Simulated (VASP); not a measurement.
A run of VASP 6.6.1:

File INCAR:

```
PREC = Accurate ; ENCUT = 500
EDIFF = 1E-6 ; ISMEAR = 0
SIGMA = 0.2 ; LREAL = False
LASPH = True ; NELM = 120
ALGO = Normal ; ISIF = 2
LWAVE = False ; LCHARG = False
GGA = PE ; NBANDS = 42
GGA_COMPAT = False
```

Contents of KPOINTS:

```
regular mesh
0
Gamma
  3 3 4
```

The input POSCAR:

```
Ta5AlB2
1.0
    5.9518205954      0.0000000000      0.0000000000
    0.0000000000      5.9518205954      0.0000000000
    0.0000000000      0.0000000000      4.2847666951
Ta Al B
5 1 2
Direct
    0.0000000000      0.0000000000      0.5000000000
    0.7213892551      0.7213892551      0.0000000000
    0.2786107449      0.7213892551      0.0000000000
    0.2786107449      0.2786107449      0.0000000000
    0.7213892551      0.2786107449      0.0000000000
    0.0000000000      0.0000000000      0.0000000000
    0.0000000000      0.5000000000      0.5000000000
    0.5000000000      0.0000000000      0.5000000000
```

Potentials or basis: VASP PAW PBE potentials, release 64 (Ta_pv, Al, B).

Run with:

```console
$ cat potpaw_PBE.64/Ta_pv/POTCAR potpaw_PBE.64/Al/POTCAR potpaw_PBE.64/B/POTCAR > POTCAR
$ mpirun -np 1 vasp_std > vasp.out
```

Hardware: 1 thread of Intel Xeon 8481C (shared host).

Question: How long does it take, and how much memory?

Answer: It took 71 s on 1 thread of Intel Xeon 8481C, with other jobs on the host, peak memory 0.27 GiB. Counts: scf iterations 14, k points 9.
